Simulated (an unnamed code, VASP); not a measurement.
# CuS: VASP beside the unnamed code

The input INCAR:

```
PREC = Accurate
ENCUT = 600
EDIFF = 1E-6
ISMEAR = 0
SIGMA = 0.1
LREAL = F
LASPH = T
NELM = 100
ALGO = Normal
ISIF = 3
LWAVE = F
LCHARG = F
IBRION = 2
NSW = 70
EDIFFG = -0.005
```

The input KPOINTS:

```
Automatic mesh
0
Gamma
  14 14 14
```

POSCAR

```
CuS
1.0
    0.0000000000      2.6070762573      2.6070762573
    2.6070762573      0.0000000000      2.6070762573
    2.6070762573      2.6070762573      0.0000000000
Cu S
1 1
Direct
    0.2500000000      0.2500000000      0.2500000000
    0.0000000000      0.0000000000      0.0000000000
```

Input for the unnamed code:

```yaml
crystal:
  lattice:
    - [0.0, 2.6070762573, 2.6070762573]
    - [2.6070762573, 0.0, 2.6070762573]
    - [2.6070762573, 2.6070762573, 0.0]
  atoms:
    - { symbol: Cu, position: [0.25, 0.25, 0.25] }
    - { symbol: S, position: [0.0, 0.0, 0.0] }
basis:
  ecutwfc: 420
kpoints:
  mp_grid: { grid: [14, 14, 14] }
hamiltonian:
  xc: lda
scf:
  occupations: { method: gaussian, width: 0.1 }
output:
  forces: true
  stress: true
  eigenvalues: true
  write_density: true
  write_potential: true
  elf: true
  volumetric_format: npy
relax:
  adjacent_minimum: "off"
  f_tol: 0.005
  max_steps: 50
  cell: { stress_tol: 0.05 }
```

Alike in both runs: task relaxation of cell and atoms; functional LDA; k mesh 14 × 14 × 14; occupations gaussian, width 0.1 eV; no spin polarisation.

```csv
,VASP,unnamed code
version,VASP 6.6.1,unnamed code
potentials or method,"VASP PAW LDA potentials, release 64 (Cu, S)","scalar-relativistic, plane waves, PAW"
plane-wave cutoff (eV),600,420
valence electrons in the cell,17,25
```

VASP gave:

| Property | Result |
| --- | --- |
| gap on the k mesh at the Fermi level, each at its own relaxed structure (eV) | none |
| relaxed volume (Å³/atom) | 16.34 |
| relaxed length of the cell vector where the two differ most in proportion (Å) | 3.588 |

Estimate the unnamed code's values.

gap on the k mesh at the Fermi level, each at its own relaxed structure (eV): none; relaxed volume (Å³/atom): 16.29; relaxed length of the cell vector where the two differ most in proportion (Å): 3.585.

LDA's correlation is that of Perdew and Zunger in VASP and of Perdew and Wang (1992) in the unnamed code. A gap of «none» marks a metal or a gap that the smearing closes. VASP's potentials hold 17 valence electrons a cell and the unnamed code's 25, so a difference there can come from the potentials and not from the codes.

Time and hardware:

|  | VASP | unnamed code |
| --- | --- | --- |
| wall time | not given | 47 s |
| run on | 1 core | 1 thread |
| processor | AMD EPYC 9R14 (Zen 4) | Arm Neoverse V1 |
| launch command | `mpirun -np 1 vasp_std > vasp.out` | `dft run input.yaml --threads 1 --pin off --max-ram 2560MiB --backend cpu --events-out ev --progress --plain --runs-dir out` |

Each run was timed once on a shared host, so it is rough. The unnamed code's time covers its whole relaxation, of 6 steps. The unnamed code was a development build.
